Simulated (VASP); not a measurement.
Crystal: GaAs.

```
Ga As
1.0
     0.00000    2.82500    2.82500
     2.82500    0.00000    2.82500
     2.82500    2.82500    0.00000
Ga As
1 1
Direct
  0.00000 0.00000 0.00000
  0.27000 0.24000 0.26500
```

* Program: VASP 6.6.1
* Task: relaxation of the atoms
* Functional: PBE
* Potentials or basis: VASP PAW PBE potentials, release 64 (Ga_d, As)
* Cutoff: 450 eV
* k mesh: 4 × 4 × 4
* Occupations: fermi-dirac, width 0.02 eV
* Spin: no spin polarisation

At the start: pressure 4.1 GPa; volume 22.55 Å³/atom.

Q: How do energy, volume and symmetry change on relaxing?

A: Over 4 steps the energy falls by 25.7 meV/atom; space group F-43m (No. 216, to 0.05 Å).

The path:
| step | energy change (eV) | largest force (eV/Å) | pressure (GPa) |
| --- | --- | --- | --- |
| 1 | 0.0000 | 0.9788 | 4.12 |
| 2 | -0.0507 | 0.1178 | 3.82 |
| 3 | -0.0510 | 0.0817 | 3.81 |
| 4 | -0.0514 | 0.0062 | 3.81 |

Final structure:
```
Ga As
1.0
     0.00000    2.82500    2.82500
     2.82500    0.00000    2.82500
     2.82500    2.82500    0.00000
Ga As
1 1
Direct
  0.01008 0.99493 0.00753
  0.25992 0.24507 0.25747
```

Caveat: the k points lie up to 0.48 Å⁻¹ apart.

Run time: the PBE relaxation behind this (2 atoms in its input) needed 21 s of wall time on one MPI rank of Intel Xeon 6975P-C (Granite Rapids). The command was `mpirun -np 1 vasp_std > vasp.out`. The host was shared with other jobs, which can slow a run.
